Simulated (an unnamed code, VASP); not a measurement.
## Ge: VASP beside the unnamed code

The input INCAR:

```
SYSTEM = Ge
PREC = Accurate ; ENCUT = 520
EDIFF = 1E-6 ; ISMEAR = 0
SIGMA = 0.1 ; LREAL = .FALSE.
LASPH = .TRUE. ; NELM = 80
ALGO = Normal ; ISIF = 2
LWAVE = .FALSE. ; LCHARG = .FALSE.
LDIPOL = .TRUE. ; IDIPOL = 3
DIPOL = 0.5 0.5 0.500 ; NBANDS = 21
```

KPOINTS

```
Automatic mesh
0
G
  12 12 1
  0 0 0
```

File POSCAR:

```
Ge
1.0
    3.7040000000      0.0000000000      0.0000000000
   -1.8520000000      3.2077580956      0.0000000000
    0.0000000000      0.0000000000     28.0000000000
Ge
2
Direct
    0.3333333333      0.6666666667      0.5076607143
    0.6666666667      0.3333333333      0.4923392857
```

Input for the unnamed code:

```yaml
crystal:
  lattice:
    - [3.704, 0.0, 0.0]
    - [-1.852, 3.2077580956, 0.0]
    - [0.0, 0.0, 28.0]
  atoms:
    - { symbol: Ge, position: [0.3333333333, 0.6666666667, 0.5076607143] }
    - { symbol: Ge, position: [0.6666666667, 0.3333333333, 0.4923392857] }
  periodic: [true, true, false]
basis:
  ecutwfc: 420
kpoints:
  mp_grid: { grid: [12, 12, 1] }
hamiltonian:
  xc: lda
  pseudopotentials: { kind: paw, paw: { folder: soft_1 } }
scf:
  occupations: { method: gaussian, width: 0.1 }
output:
  forces: true
  stress: true
  eigenvalues: true
```

Alike in both runs: task single point; functional LDA; k mesh 12 × 12 × 1; occupations gaussian, width 0.1 eV; no spin polarisation.

```csv
,VASP,unnamed code
version,VASP 6.6.1,unnamed code
potentials or method,"VASP PAW LDA potentials, release 64 (Ge_d), cutoff 520 eV","scalar-relativistic, plane waves, PAW"
valence electrons in the cell,28,28
```

The unnamed code gave:

| Property | Result |
| --- | --- |
| gap on the k mesh at the Fermi level (eV) | none |
| rms of the force components (eV/Å) | 0.606 |

Estimate VASP's values.

gap on the k mesh at the Fermi level (eV): none; rms of the force components (eV/Å): 0.612.

LDA's correlation is that of Perdew and Zunger in VASP and of Perdew and Wang (1992) in the unnamed code. Atom by atom the forces differ by 0.006 eV/Å (rms over components). A gap of «none» marks a metal or a gap that the smearing closes.

Run times:

|  | VASP | unnamed code |
| --- | --- | --- |
| wall time | not given | 5.2 s |
| run on | 1 core | 1 thread |
| processor | AMD EPYC 7R43 (Zen 3) | Arm Neoverse V2 |
| launch command | `mpirun -np 1 vasp_std > vasp.out` | `dft run input.yaml --threads 1 --pin off --max-ram 3072MiB --backend cpu --events-out ev --progress --plain --runs-dir out` |

Each time is that of a single run on a shared host, so it is rough. A run may also have computed things that aren't shown. The unnamed code was a development build.
